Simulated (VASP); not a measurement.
# AlC3 (Pm-3m) in VASP: notebook

AlC3 is run at these levels: PBE; tasks: single point, relaxation of cell and atoms.

Everything below comes from runs of VASP 6.6.1. Logs are shortened: lines on timing, memory, paths and dates and some standing lists are left out, and cuts for length are marked.

## (1) The cell of the first run

Symmetry: Pm-3m, No. 221, cubic system. Conventional cell: a = 3.210 Å, b = 3.210 Å, c = 3.210 Å, α = 90.00°, β = 90.00°, γ = 90.00°. Al (site symmetry m-3m) has 12 C at 2.27 Å within 3.0 Å. Within 3.0 Å of C (site symmetry 4/mmm) lie 4 Al at 2.27 Å and 8 C at 2.27 Å.

## (2) Single point, PBE

INCAR reads:

```
SYSTEM = AlC3
PREC = Accurate ; ENCUT = 600
EDIFF = 1E-6 ; ISMEAR = -1
SIGMA = 0.05 ; LREAL = .False.
LASPH = .True. ; NELM = 120
ALGO = Normal ; ISIF = 2
LWAVE = .False. ; LCHARG = .False.
GGA = PE ; NBANDS = 16
GGA_COMPAT = .False.
```

KPOINTS reads:

```
regular mesh
0
Gamma
  8 8 8
  0 0 0
```

POSCAR reads:

```
AlC3
1.0
    3.2102649230      0.0000000000      0.0000000000
    0.0000000000      3.2102649230      0.0000000000
    0.0000000000      0.0000000000      3.2102649230
Al C
1 3
Direct
    0.0000000000      0.0000000000      0.0000000000
    0.0000000000      0.5000000000      0.5000000000
    0.5000000000      0.0000000000      0.5000000000
    0.5000000000      0.5000000000      0.0000000000
```

Potentials or basis: VASP PAW PBE potentials, release 64 (Al, C).

Started as:

```sh
cat potpaw_PBE.64/Al/POTCAR potpaw_PBE.64/C/POTCAR > POTCAR
mpirun -np 1 vasp_std > vasp.out
```

OUTCAR:

```text
SYSTEM = AlC3
   PREC = Accurate
   ENCUT = 600
   EDIFF = 1E-6
   ISMEAR = -1
   LREAL = .False.
   LASPH = .True.
   NELM = 120
   ISIF = 2
   GGA = PE

 ion  position               nearest neighbor table
   1  0.000  0.000  0.000-   2 2.27   3 2.27   4 2.27   2 2.27   3 2.27   2 2.27   4 2.27   2 2.27
                             3 2.27   4 2.27   3 2.27   4 2.27
   2  0.000  0.500  0.500-   1 2.27   1 2.27   1 2.27   1 2.27
   3  0.500  0.000  0.500-   1 2.27   1 2.27   1 2.27   1 2.27
   4  0.500  0.500  0.000-   1 2.27   1 2.27   1 2.27   1 2.27

  LATTYP: Found a simple cubic cell.
 ALAT       =     3.2102649230

  Lattice vectors:

 A1 = (   3.2102649230,   0.0000000000,   0.0000000000)
 A2 = (   0.0000000000,   3.2102649230,   0.0000000000)
 A3 = (   0.0000000000,   0.0000000000,   3.2102649230)

Analysis of symmetry for initial positions (statically):
=====================================================================
 Subroutine PRICEL returns:
 Original cell was already a primitive cell.

 Routine SETGRP: Setting up the symmetry group for a
 simple cubic supercell.

 Subroutine GETGRP returns: Found 48 space group operations
 (whereof 48 operations were pure point group operations)
 out of a pool of 48 trial point group operations.

The static configuration has the point symmetry O_h .

Analysis of symmetry for dynamics (positions and initial velocities):
=====================================================================
 Subroutine PRICEL returns:
 Original cell was already a primitive cell.

 Routine SETGRP: Setting up the symmetry group for a
 simple cubic supercell.

 Subroutine GETGRP returns: Found 48 space group operations
 (whereof 48 operations were pure point group operations)
 out of a pool of 48 trial point group operations.

The dynamic configuration has the point symmetry O_h .

 Subroutine INISYM returns: Found 48 space group operations
 (whereof 48 operations are pure point group operations),
 and found     1 'primitive' translations

----------------------------------------------------------------------------------------

                                     Primitive cell

  volume of cell :      33.0844

  direct lattice vectors                    reciprocal lattice vectors
     3.210264923  0.000000000  0.000000000     0.311500771  0.000000000  0.000000000
     0.000000000  3.210264923  0.000000000     0.000000000  0.311500771  0.000000000
     0.000000000  0.000000000  3.210264923     0.000000000  0.000000000  0.311500771

  length of vectors
     3.210264923  3.210264923  3.210264923     0.311500771  0.311500771  0.311500771

  position of ions in fractional coordinates (direct lattice)
     0.000000000  0.000000000  0.000000000
     0.000000000  0.500000000  0.500000000
     0.500000000  0.000000000  0.500000000
     0.500000000  0.500000000  0.000000000

  ion indices of the primitive-cell ions
   primitive index   ion index
                 1           1
                 2           2
                 3           3
                 4           4

----------------------------------------------------------------------------------------

 KPOINTS: regular mesh

Automatic generation of k-mesh.
 Grid dimensions read from file:
 generate k-points for:    8    8    8

 Generating k-lattice:

  Cartesian coordinates                     Fractional coordinates (reciprocal lattice)
     0.038937596  0.000000000  0.000000000     0.125000000  0.000000000  0.000000000
     0.000000000  0.038937596  0.000000000     0.000000000  0.125000000  0.000000000
     0.000000000  0.000000000  0.038937596     0.000000000  0.000000000  0.125000000

  Length of vectors
     0.038937596  0.038937596  0.038937596

  Shift w.r.t. Gamma in fractional coordinates (k-lattice)
     0.000000000  0.000000000  0.000000000

 Subroutine IBZKPT returns following result:
 ===========================================

 Found     35 irreducible k-points:

 Following reciprocal coordinates:
            Coordinates               Weight
  0.000000  0.000000  0.000000      1.000000
  0.125000  0.000000  0.000000      6.000000
  0.250000  0.000000  0.000000      6.000000
  0.375000  0.000000  0.000000      6.000000
  0.500000  0.000000  0.000000      3.000000
  0.125000  0.125000  0.000000     12.000000
[... 16 lines left out ...]
  0.375000  0.375000  0.125000     24.000000
  0.500000  0.375000  0.125000     24.000000
 [... further k-points ...]
   k-points           NKPTS =     35   k-points in BZ     NKDIM =     35   number of bands    NBANDS=     16
   number of dos      NEDOS =    301   number of ions     NIONS =      4
   total plane-waves  NPLWV =  21952
   dimension x,y,z NGX =    28 NGY =   28 NGZ =   28
   dimension x,y,z NGXF=    56 NGYF=   56 NGZF=   56
   ions per type =               1   3
   NGX,Y,Z   is equivalent  to a cutoff of  14.50, 14.50, 14.50 a.u.
   NGXF,Y,Z  is equivalent  to a cutoff of  29.00, 29.00, 29.00 a.u.
 SYSTEM =  AlC3
   PREC   = accura    normal or accurate (medium, high low for compatibility)
   ISTART =      0    job   : 0-new  1-cont  2-samecut
   ICHARG =      2    charge: 1-file 2-atom 10-const
   ISPIN  =      1    spin polarized calculation?
   LNONCOLLINEAR =      F non collinear calculations
   LSORBIT =      F    spin-orbit coupling
   LASPH  =      T    aspherical Exc in radial PAW
   ENCUT  =  600.0 eV  44.10 Ry    6.64 a.u.   6.41  6.41  6.41*2*pi/ulx,y,z
   NELM   =    120;   NELMIN=  2; NELMDL= -5     # of ELM steps
   EDIFF  = 0.1E-05   stopping-criterion for ELM
   LREAL  =      F    real-space projection
   EDIFFG = 0.1E-04   stopping-criterion for IOM
   NSW    =      0    number of steps for IOM
   IBRION =     -1    ionic relax: 0-MD 1-quasi-New 2-CG
   NFREE  =      0    steps in history (QN), initial steepest desc. (CG)
   ISIF   =      2    stress and relaxation
   ISYM   =      2    0-nonsym 1-usesym 2-fastsym
   POTIM  = 0.5000    time-step for ionic-motion
   TEBEG  =    0.0;   TEEND  =   0.0 temperature during run
   PSTRESS=    0.0 pullay stress
   NELECT =      15.0000    total number of electrons
   NUPDOWN=      -1.0000    fix difference up-down
   EMIN   =  10.00;   EMAX   =-10.00  energy-range for DOS
   EFERMI =   0.00;   METHOD = LEGACY
   ISMEAR =    -1;   SIGMA  =   0.05  broadening in eV -4-tet -1-fermi 0-gaus
   EFERMI_NEDOS =   21; number of points for ismear=-14 and -15
   IALGO  =     38    algorithm
   IMIX   =      4    mixing-type and parameters
     AMIX     =   0.40;   BMIX     =  1.00
     AMIX_MAG =   1.60;   BMIX_MAG =  1.00
  volume/ion in A,a.u.               =       8.27        55.82
  Fermi-wavevector in a.u.,A,eV,Ry     =   1.257663  2.376639 21.520565  1.581717
  Thomas-Fermi vector in A             =   2.391311
   LORBIT       =      0    0 simple, 1 ext, 2 COOP (PROOUT), +10 PAW based schemes
   GGA     = PE    functional components
   LHFCALC =     F    Hartree Fock is set to
   AEXX    =    0.0000 exact exchange contribution
   IVDW    =     0    specifies the selected vdW correction
   LEPSILON=     F    determine dielectric tensor
   LRPA    =     F    only Hartree local field effects (RPA)
 non-spin polarized calculation
  energy-cutoff  :      600.00
  volume of cell :       33.08
 maximum number of plane-waves:      1141
 NGX is ok and might be reduce to    28

 number of electron      15.0000000 magnetization

 Free energy of the ion-electron system (eV)
  ---------------------------------------------------
  ext. energy  EPLUGINS =         0.00000000
  ---------------------------------------------------
  free energy    TOTEN  =       -20.58649210 eV

  energy without entropy =      -20.56748722  energy(sigma->0) =      -20.57698966

 E-fermi :   9.2220     XC(G=0): -12.2540

 val. band max:        9.2198790448   @ k =   0.2500   0.0000   0.0000
 cond. band min:       9.2352477305   @ k =   0.3750   0.3750   0.1250
 fundamental gap:      0.0153686857
 Fermi energy:         9.2219771622

 k-point     1 :       0.0000    0.0000    0.0000
  band No.  band energies     occupation
      1      -8.2487      2.00000
      2       2.5889      2.00000
      3       2.5889      2.00000
      4       3.2710      2.00000
      5       3.2710      2.00000
      6       3.2710      2.00000
[... 8 lines left out ...]
     15      19.8098      0.00000
     16      21.6260      0.00000

 k-point     2 :       0.1250    0.0000    0.0000
  band No.  band energies     occupation
      1      -8.0569      2.00000
      2       0.6808      2.00000
      3       2.7147      2.00000
      4       3.4475      2.00000
      5       3.4475      2.00000
      6       4.9529      2.00000
[... 8 lines left out ...]
     15      20.5372      0.00000
     16      21.5929      0.00000

 k-point     3 :       0.2500    0.0000    0.0000
  band No.  band energies     occupation
      1      -7.4866      2.00000
      2      -1.4744      2.00000
      3       3.0647      2.00000
      4       3.9647      2.00000
      5       3.9647      2.00000
      6       6.5168      2.00000
[... 8 lines left out ...]
     15      21.1392      0.00000
     16      21.1392      0.00000

 k-point     4 :       0.3750    0.0000    0.0000
  band No.  band energies     occupation
      1      -6.5647      2.00000
      2      -3.3972      2.00000
      3       3.5218      2.00000
      4       4.7577      2.00000
      5       4.7577      2.00000
      6       7.7959      2.00000
[... 8 lines left out ...]
     15      20.5776      0.00000
     16      20.5776      0.00000
[... 324 lines left out ...]
 k-point    22 :       0.5000    0.2500    0.1250
  band No.  band energies     occupation
      1      -4.7435      2.00000
      2      -3.7653      2.00000
      3       0.7266      2.00000
      4       2.8968      2.00000
      5       4.2611      2.00000
      6       5.5288      2.00000
[... 8 lines left out ...]
     15      19.6598      0.00000
     16      21.1302      0.00000

 k-point    23 :       0.3750    0.3750    0.1250
  band No.  band energies     occupation
      1      -4.7361      2.00000
      2      -2.1554      2.00000
      3      -1.2096      2.00000
      4       2.0025      2.00000
      5       4.3167      2.00000
      6       6.3791      2.00000
[... 8 lines left out ...]
     15      20.3274      0.00000
     16      22.0160      0.00000

 k-point    24 :       0.5000    0.3750    0.1250
  band No.  band energies     occupation
      1      -3.8336      2.00000
      2      -3.0130      2.00000
      3      -1.0217      2.00000
      4       1.1350      2.00000
      5       4.9915      2.00000
      6       5.8918      2.00000
[... 8 lines left out ...]
     15      21.1398      0.00000
     16      21.7625      0.00000

 [... further k-points ...]

------------------------ aborting loop because EDIFF is reached ----------------------------------------

  FORCE on cell =-STRESS in cart. coord.  units (eV):
  Direction    XX          YY          ZZ          XY          YZ          ZX
  --------------------------------------------------------------------------------------
  -------------------------------------------------------------------------------------
  Total       -0.0084705     -0.0084705     -0.0084705     -0.0000000     -0.0000000      0.0000000
  in kB       -0.4102033     -0.4102033     -0.4102033     -0.0000000     -0.0000000      0.0000000
  external PRESSURE =      -0.4102033 kB  Pullay stress =       0.0000000 kB

 VOLUME and BASIS-vectors are now :
 -----------------------------------------------------------------------------
  energy-cutoff  :      600.00
  volume of cell :       33.08
      direct lattice vectors                 reciprocal lattice vectors
     3.210264923  0.000000000  0.000000000     0.311500771  0.000000000  0.000000000
     0.000000000  3.210264923  0.000000000     0.000000000  0.311500771  0.000000000
     0.000000000  0.000000000  3.210264923     0.000000000  0.000000000  0.311500771

 POSITION                                       TOTAL-FORCE (eV/Angst)
 -----------------------------------------------------------------------------------
      0.00000      0.00000      0.00000         0.000000      0.000000      0.000000
      0.00000      1.60513      1.60513         0.000000      0.000000      0.000000
      1.60513      0.00000      1.60513         0.000000      0.000000      0.000000
      1.60513      1.60513      0.00000         0.000000      0.000000      0.000000
 -----------------------------------------------------------------------------------
    total drift:                                0.000000      0.000000      0.000000

  FREE ENERGIE OF THE ION-ELECTRON SYSTEM (eV)
  ---------------------------------------------------
  free  energy   TOTEN  =       -20.5864921016 eV

  energy  without entropy=      -20.5674872245  energy(sigma->0) =      -20.57698966
```

Wall time 20 s (1 thread of Intel Xeon 8481C, shared host); peak memory 0.16 GiB.

What came out:

```
Free energy            : -20.5865 eV
Pressure               : 0.0 GPa
Band gap on the k mesh : zero (an odd number of electrons rules out a gap without spin polarisation)
```

Caveat: an odd number of electrons without spin polarisation forces a metal; a magnetic or distorted state may lie lower.

(Part 1 of 2 ends here.)

The gap in the log of VASP goes by the Fermi energy; the results here count the filled bands.